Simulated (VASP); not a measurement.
# Sn (I4_1/amd) in VASP: settings compared

Aim: see how the results for Sn move with the level of theory and the settings. Levels: PBEsol+D4, RPBE+D3(BJ), RPBE+D4. Tasks: relaxation of cell and atoms.

Program: VASP 6.6.1. These are calculated values, not measurements. Logs are shortened: lines on timing, memory, paths and dates and some standing lists are left out, and cuts for length are marked.

## (1) The cell of the first run

Symmetry: I4_1/amd, No. 141, tetragonal system. The conventional cell has a = 5.880 Å, b = 5.880 Å, c = 3.199 Å, α = 90.00°, β = 90.00°, γ = 90.00°. Sn (site symmetry -4m2) has 10 Sn at 3.05 to 3.79 Å within 4.0 Å.

## (2) Relaxation of cell and atoms, PBEsol+D4

Contents of INCAR:

```
SYSTEM = Sn
PREC = Accurate
ENCUT = 600
EDIFF = 1E-6
ISMEAR = -1
SIGMA = 0.05
LREAL = .FALSE.
LASPH = .TRUE.
NELM = 60
ALGO = Normal
ISIF = 3
LWAVE = .FALSE.
LCHARG = .FALSE.
GGA = PS
IVDW = 13
IBRION = 2
NSW = 60
EDIFFG = -0.01
```

Contents of KPOINTS:

```
regular mesh
0
G
  9 9 9
  0 0 0
```

Contents of POSCAR:

```
Sn
1.0
   -2.9401404553      2.9401404553      1.5993019889
    2.9401404553     -2.9401404553      1.5993019889
    2.9401404553      2.9401404553     -1.5993019889
Sn
2
Direct
    0.0000000000      0.0000000000      0.0000000000
    0.7500000000      0.2500000000      0.5000000000
```

Potentials or basis: VASP PAW PBE potentials, release 64 (Sn_d).

The run is started by

```bash
$ cat potpaw_PBE.64/Sn_d/POTCAR > POTCAR
$ mpirun -np 1 vasp_std > vasp.out
```

OUTCAR:

```text
SYSTEM = Sn
   PREC = Accurate
   ENCUT = 600
   EDIFF = 1E-6
   ISMEAR = -1
   LREAL = .FALSE.
   LASPH = .TRUE.
   NELM = 60
   ISIF = 3
   GGA = PS
   IVDW = 13
   IBRION = 2
   NSW = 60
   EDIFFG = -0.01

 ion  position               nearest neighbor table
   1  0.000  0.000  0.000-   2 3.05   2 3.05   2 3.05   2 3.05
   2  0.750  0.250  0.500-   1 3.05   1 3.05   1 3.05   1 3.05

  LATTYP: Found a body centered tetragonal cell.
 ALAT       =     5.8802809106
 C/A-ratio  =     0.5439542815

  Lattice vectors:

 A1 = (  -2.9401404553,   2.9401404553,   1.5993019889)
 A2 = (   2.9401404553,  -2.9401404553,   1.5993019889)
 A3 = (   2.9401404553,   2.9401404553,  -1.5993019889)

Analysis of symmetry for initial positions (statically):
=====================================================================
 Subroutine PRICEL returns:
 Original cell was already a primitive cell.

 Routine SETGRP: Setting up the symmetry group for a
 body centered tetragonal supercell.

 Subroutine GETGRP returns: Found 16 space group operations
 (whereof  8 operations were pure point group operations)
 out of a pool of 16 trial point group operations.

The static configuration has the point symmetry D_2d.
 The point group associated with its full space group is D_4h.

Analysis of symmetry for dynamics (positions and initial velocities):
=====================================================================
 Subroutine PRICEL returns:
 Original cell was already a primitive cell.

 Routine SETGRP: Setting up the symmetry group for a
 body centered tetragonal supercell.

 Subroutine GETGRP returns: Found 16 space group operations
 (whereof  8 operations were pure point group operations)
 out of a pool of 16 trial point group operations.

The dynamic configuration has the point symmetry D_2d.
 The point group associated with its full space group is D_4h.

 Subroutine INISYM returns: Found 16 space group operations
 (whereof  8 operations are pure point group operations),
 and found     1 'primitive' translations

----------------------------------------------------------------------------------------

                                     Primitive cell

  volume of cell :      55.3002

  direct lattice vectors                    reciprocal lattice vectors
    -2.940140455  2.940140455  1.599301989     0.000000000  0.170059903  0.312636390
     2.940140455 -2.940140455  1.599301989     0.170059903  0.000000000  0.312636390
     2.940140455  2.940140455 -1.599301989     0.170059903  0.170059903  0.000000000

  length of vectors
     4.454954393  4.454954393  4.454954393     0.355895888  0.355895888  0.240501021

  position of ions in fractional coordinates (direct lattice)
     0.000000000  0.000000000  0.000000000
     0.750000000  0.250000000  0.500000000

  ion indices of the primitive-cell ions
   primitive index   ion index
                 1           1
                 2           2

----------------------------------------------------------------------------------------

 KPOINTS: regular mesh

Automatic generation of k-mesh.
 Grid dimensions read from file:
 generate k-points for:    9    9    9

 Generating k-lattice:

  Cartesian coordinates                     Fractional coordinates (reciprocal lattice)
     0.000000000  0.018895545  0.034737377     0.111111111 -0.000000000  0.000000000
     0.018895545  0.000000000  0.034737377    -0.000000000  0.111111111  0.000000000
     0.018895545  0.018895545  0.000000000     0.000000000  0.000000000  0.111111111

  Length of vectors
     0.039543988  0.039543988  0.026722336

  Shift w.r.t. Gamma in fractional coordinates (k-lattice)
     0.000000000  0.000000000  0.000000000

 Subroutine IBZKPT returns following result:
 ===========================================

 Found     75 irreducible k-points:

 Following reciprocal coordinates:
            Coordinates               Weight
  0.000000  0.000000  0.000000      1.000000
  0.111111 -0.000000  0.000000      8.000000
  0.222222 -0.000000  0.000000      8.000000
  0.333333 -0.000000  0.000000      8.000000
  0.444444 -0.000000  0.000000      8.000000
  0.111111  0.111111  0.000000      8.000000
[... 16 lines left out ...]
 -0.333333  0.333333  0.000000      4.000000
  0.444444  0.444444 -0.000000      8.000000
 [... further k-points ...]
   k-points           NKPTS =     75   k-points in BZ     NKDIM =     75   number of bands    NBANDS=     18
   number of dos      NEDOS =    301   number of ions     NIONS =      2
   total plane-waves  NPLWV =  46656
   dimension x,y,z NGX =    36 NGY =   36 NGZ =   36
   dimension x,y,z NGXF=    72 NGYF=   72 NGZF=   72
   ions per type =               2
   NGX,Y,Z   is equivalent  to a cutoff of  13.43, 13.43, 13.43 a.u.
   NGXF,Y,Z  is equivalent  to a cutoff of  26.87, 26.87, 26.87 a.u.
 SYSTEM =  Sn
   PREC   = accura    normal or accurate (medium, high low for compatibility)
   ISTART =      0    job   : 0-new  1-cont  2-samecut
   ICHARG =      2    charge: 1-file 2-atom 10-const
   ISPIN  =      1    spin polarized calculation?
   LNONCOLLINEAR =      F non collinear calculations
   LSORBIT =      F    spin-orbit coupling
   LASPH  =      T    aspherical Exc in radial PAW
   ENCUT  =  600.0 eV  44.10 Ry    6.64 a.u.   8.90  8.90  8.90*2*pi/ulx,y,z
   NELM   =     60;   NELMIN=  2; NELMDL= -5     # of ELM steps
   EDIFF  = 0.1E-05   stopping-criterion for ELM
   LREAL  =      F    real-space projection
   EDIFFG = -.1E-01   stopping-criterion for IOM
   NSW    =     60    number of steps for IOM
   IBRION =      2    ionic relax: 0-MD 1-quasi-New 2-CG
   NFREE  =      1    steps in history (QN), initial steepest desc. (CG)
   ISIF   =      3    stress and relaxation
   ISYM   =      2    0-nonsym 1-usesym 2-fastsym
   POTIM  = 0.5000    time-step for ionic-motion
   TEBEG  =    0.0;   TEEND  =   0.0 temperature during run
   PSTRESS=    0.0 pullay stress
   NELECT =      28.0000    total number of electrons
   NUPDOWN=      -1.0000    fix difference up-down
   EMIN   =  10.00;   EMAX   =-10.00  energy-range for DOS
   EFERMI =   0.00;   METHOD = LEGACY
   ISMEAR =    -1;   SIGMA  =   0.05  broadening in eV -4-tet -1-fermi 0-gaus
   EFERMI_NEDOS =   21; number of points for ismear=-14 and -15
   IALGO  =     38    algorithm
   IMIX   =      4    mixing-type and parameters
     AMIX     =   0.40;   BMIX     =  1.00
     AMIX_MAG =   1.60;   BMIX_MAG =  1.00
  volume/ion in A,a.u.               =      27.65       186.59
  Fermi-wavevector in a.u.,A,eV,Ry     =   1.304824  2.465760 23.164816  1.702566
  Thomas-Fermi vector in A             =   2.435734
   LORBIT       =      0    0 simple, 1 ext, 2 COOP (PROOUT), +10 PAW based schemes
   GGA     = PS    functional components
   LHFCALC =     F    Hartree Fock is set to
   AEXX    =    0.0000 exact exchange contribution
   IVDW    =    13    specifies the selected vdW correction
   LEPSILON=     F    determine dielectric tensor
   LRPA    =     F    only Hartree local field effects (RPA)
 conjugate gradient relaxation of ions
 non-spin polarized calculation
  energy-cutoff  :      600.00
  volume of cell :       55.30
 maximum number of plane-waves:      1880
   NGX = 17   NGY = 17   NGZ = 17

--------------------------------------- Ionic step        1  -------------------------------------------

 number of electron      27.9999990 magnetization

 Free energy of the ion-electron system (eV)
  ---------------------------------------------------
  ext. energy  EPLUGINS =         0.00000000
  ---------------------------------------------------
  free energy    TOTEN  =        -8.50988602 eV

  energy without entropy =       -8.50245336  energy(sigma->0) =       -8.50616969

------------------------ aborting loop because EDIFF is reached ----------------------------------------

  DFT-D4 for vdW energy calculation

  Edisp (eV):   -0.48208

  FORCE on cell =-STRESS in cart. coord.  units (eV):
  Direction    XX          YY          ZZ          XY          YZ          ZX
  --------------------------------------------------------------------------------------
  -------------------------------------------------------------------------------------
  Total      -0.93003    -0.93003    -1.06339     0.00000     0.00000     0.00000
  in kB     -26.94528   -26.94528   -30.80882     0.00000     0.00000     0.00000
  external pressure =      -28.23 kB  Pullay stress =        0.00 kB
[... 261 lines left out ...]
  energy  without entropy=       -9.0111571817  energy(sigma->0) =       -9.01510124

--------------------------------------- Ionic step        8  -------------------------------------------

 number of electron      28.0000010 magnetization

 Free energy of the ion-electron system (eV)
  ---------------------------------------------------
  ext. energy  EPLUGINS =         0.00000000
  ---------------------------------------------------
  free energy    TOTEN  =        -8.51068901 eV

  energy without entropy =       -8.50281957  energy(sigma->0) =       -8.50675429

 E-fermi :   8.2775     XC(G=0): -10.6190

 val. band max:        8.2727500196   @ k =   0.2222   0.1111   0.0000
 cond. band min:       8.2871891671   @ k =   0.4444   0.4444  -0.0000
 fundamental gap:      0.0144391476
 Fermi energy:         8.2774783593

 k-point     1 :       0.0000    0.0000    0.0000
  band No.  band energies     occupation
      1     -13.3420      2.00000
      2     -13.2590      2.00000
      3     -13.2054      2.00000
      4     -13.2008      2.00000
      5     -13.0184      2.00000
      6     -13.0184      2.00000
[... 10 lines left out ...]
     17      14.5688      0.00000
     18      15.4855      0.00000
[... 466 lines left out ...]
      2     -13.2343      2.00000
      3     -13.1612      2.00000
      4     -13.1588      2.00000
      5     -13.0575      2.00000
      6     -13.0498      2.00000
[... 10 lines left out ...]
     17      12.3103      0.00000
     18      13.1891      0.00000

 [... further k-points ...]

------------------------ aborting loop because EDIFF is reached ----------------------------------------

  DFT-D4 for vdW energy calculation

  Edisp (eV):   -0.50836

  FORCE on cell =-STRESS in cart. coord.  units (eV):
  Direction    XX          YY          ZZ          XY          YZ          ZX
  --------------------------------------------------------------------------------------
  -------------------------------------------------------------------------------------
  Total       0.01777     0.01777     0.01901     0.00000     0.00000     0.00000
  in kB       0.54360     0.54360     0.58152     0.00000     0.00000     0.00000
  external pressure =        0.56 kB  Pullay stress =        0.00 kB
[... 17 lines left out ...]
  FREE ENERGIE OF THE ION-ELECTRON SYSTEM (eV)
  ---------------------------------------------------
  free  energy   TOTEN  =        -9.0190535225 eV

  energy  without entropy=       -9.0111840815  energy(sigma->0) =       -9.01511880

 reached required accuracy - stopping structural energy minimisation
```

It took 2.2 min on 1 thread of Intel Xeon 6975P-C (Granite Rapids), shared host; peak memory 0.26 GiB.

What came out:

- Free energy: -9.0191 eV
- Relaxed volume: 26.19 Å³/atom
- Relaxed cell: a = 4.382 Å, b = 4.382 Å, c = 4.382 Å, α = 97.30°, β = 97.30°, γ = 138.22°
- Space group after relaxing (to 0.1 Å): I4_1/amd (No. 141)
- Energy gained by relaxing: 13.5 meV/atom
- Ionic steps: 8
- Pressure after relaxing: 0.1 GPa
- Band gap on the k mesh: zero (bands 14 and 15 overlap by 4.17 eV)
- Dispersion energy per atom: -0.254 eV

The path:
```tsv
step	energy change (eV)	largest force (eV/Å)	pressure (GPa)	volume (Å³)
1	0.0000	0.0000	-2.82	55.30
2	-0.0237	0.0000	1.15	51.49
3	-0.0268	0.0000	0.02	52.42
4	-0.0268	0.0000	-0.07	52.47
5	-0.0270	0.0000	-0.07	52.47
6	-0.0271	0.0000	-0.07	52.47
7	-0.0271	0.0000	-0.06	52.47
8	-0.0271	0.0000	0.06	52.39
```

Final structure:
```
CELL_PARAMETERS angstrom
-2.89514 2.89514 1.56250
2.89514 -2.89514 1.56250
2.89514 2.89514 -1.56250
ATOMIC_POSITIONS crystal
Sn 0.00000 0.00000 0.00000
Sn 0.75000 0.25000 0.50000
```

Caveat: the PAW data sets were made with another functional, which shifts forces and pressure a little; spin-orbit coupling is left out, which moves the levels of the heavy elements.

[end of part 1 of 2]

The gap in the log of VASP goes by the Fermi energy; the results here count the filled bands.